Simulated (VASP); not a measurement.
A run of VASP 6.6.1:

The input INCAR:

```
SYSTEM = LaSi7O15
PREC = Accurate
ENCUT = 1000
EDIFF = 1E-6
ISMEAR = -1
SIGMA = 0.01
LREAL = Auto
LASPH = .True.
NELM = 200
ALGO = Normal
ISIF = 2
LWAVE = .False.
LCHARG = .False.
ISPIN = 2
MAGMOM = 0 0 0.07 0 0 0 0 0.03 0 0 0.06 0 0.06 0 0 0 0.01 0 0 0 0 0.07 0
LORBIT = 11
NUPDOWN = 1.0
LMAXMIX = 6
GGA = PE
NBANDS = 86
GGA_COMPAT = .False.
```

File KPOINTS:

```
Automatic mesh
0
Gamma
  1 1 1
  0 0 0
```

POSCAR

```
LaSi7O15
1.0
    0.0000000000      5.0813926900      7.0944098900
    5.0813926900      0.0000000000      7.0944098900
    5.0813926900      5.0813926900      0.0000000000
Si La O
7 1 15
Direct
    0.2523213349      0.2438008691      0.4497468477
    0.7395915397      0.7487082394      0.9435470742
    0.0181141004      0.6951143370      0.1710755046
    0.5838166840      0.1574101402      0.6024196472
    0.4087697437      0.8508567914      0.3395157220
    0.9621110252      0.2989660212      0.8932382437
   -0.0006751784      0.0050469621      0.3137640977
    0.4595944372      0.5330452047      0.8142975470
    0.1447784245      0.1985279320      0.6916814799
    0.5317547146      0.7772641178      0.1132651602
    0.9514786515      0.8715052242      0.2700664548
    0.4563438288      0.2229472977      0.4348805976
    0.8467177394      0.7881602885      1.0452260945
    0.2027305030      0.8467756947      0.4228674680
    0.7569852082      0.3275590406      0.9083678313
    0.0637380270      0.1308047335      0.0978632139
    0.5485301730      0.6956165222      0.5128029576
    0.3213463243      0.0911334717      0.3131750513
    0.9097960134      0.5192853046      0.8868987476
    0.4423634818      0.3201035948      0.7525100851
    0.7894786468      0.1568728952      0.4653923827
    0.0779322253      0.4809061183      0.3402922435
    0.6717034239      0.9171527954      0.7296650351
```

Potentials or basis: VASP PAW PBE potentials, release 64 (Si, La, O_h).

Run with:

```sh
$ cat potpaw_PBE.64/Si/POTCAR potpaw_PBE.64/La/POTCAR potpaw_PBE.64/O_h/POTCAR > POTCAR
$ mpirun -np 1 vasp_gam > vasp.out
```

Hardware: 1 thread of Intel(R) Xeon(R) Platinum 8375C CPU @ 2.90GHz (Ice Lake), with other jobs on the host.

Problem. How long does it take, and how much memory?

Solution. Run time: 12 min on 1 thread of Intel(R) Xeon(R) Platinum 8375C CPU @ 2.90GHz (Ice Lake), with other jobs on the host, peak memory 1.6 GiB. Counts: scf iterations 18, k points 1.
